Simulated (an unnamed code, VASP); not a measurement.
**Two plane-wave programs on MgSnO4**

```
Mg Sn O
1.0
     3.80056    0.00000    0.00000
    -1.90028    3.29138    0.00000
     0.00000    0.00000    9.07013
Mg Sn O
1 1 4
Direct
  0.00000 0.00000 0.00000
  0.00000 0.00000 0.50000
  0.33333 0.66667 0.50000
  0.66667 0.33333 0.50000
  0.33333 0.66667 0.00000
  0.66667 0.33333 0.00000
```

Alike in both runs: task relaxation of cell and atoms; functional PBE; k mesh 12 × 12 × 4; occupations gaussian, width 0.1 eV; no spin polarisation.

|  | VASP | unnamed code |
| --- | --- | --- |
| version | VASP 6.6.1 | unnamed code |
| potentials or method | VASP PAW PBE potentials, release 64 (Mg, Sn_d, O) | scalar-relativistic, plane waves, PAW |
| plane-wave cutoff (eV) | 600 | 420 |
| valence electrons in the cell | 40 | 48 |

VASP gave:

| Quantity | Value |
| --- | --- |
| gap on the k mesh at the Fermi level, each at its own relaxed structure (eV) | none |
| relaxed volume (Å³/atom) | 20.54 |
| relaxed length of the cell vector where the two differ most in proportion (Å) | 9.854 |

**Question.** Which values does the unnamed code return?

**Answer.** gap on the k mesh at the Fermi level, each at its own relaxed structure (eV): none; relaxed volume (Å³/atom): 21.50; relaxed length of the cell vector where the two differ most in proportion (Å): 10.300.

A gap of «none» marks a metal or a gap that the smearing closes. VASP's potentials hold 40 valence electrons a cell and the unnamed code's 48, so a difference there can come from the potentials and not from the codes.

Cost of the runs:

- unnamed code: 13 min of wall time on 1 thread of an Intel Xeon at 2.5 GHz (Skylake/Cascade Lake), started by `dft run input.yaml --threads 1 --pin off --max-ram 2560MiB --backend cpu --events-out ev --progress --plain --runs-dir out`.

Each time is that of a single run on a host shared with other jobs, which can slow it. The unnamed code's time covers its whole relaxation, of 23 steps. The unnamed code was a development build.
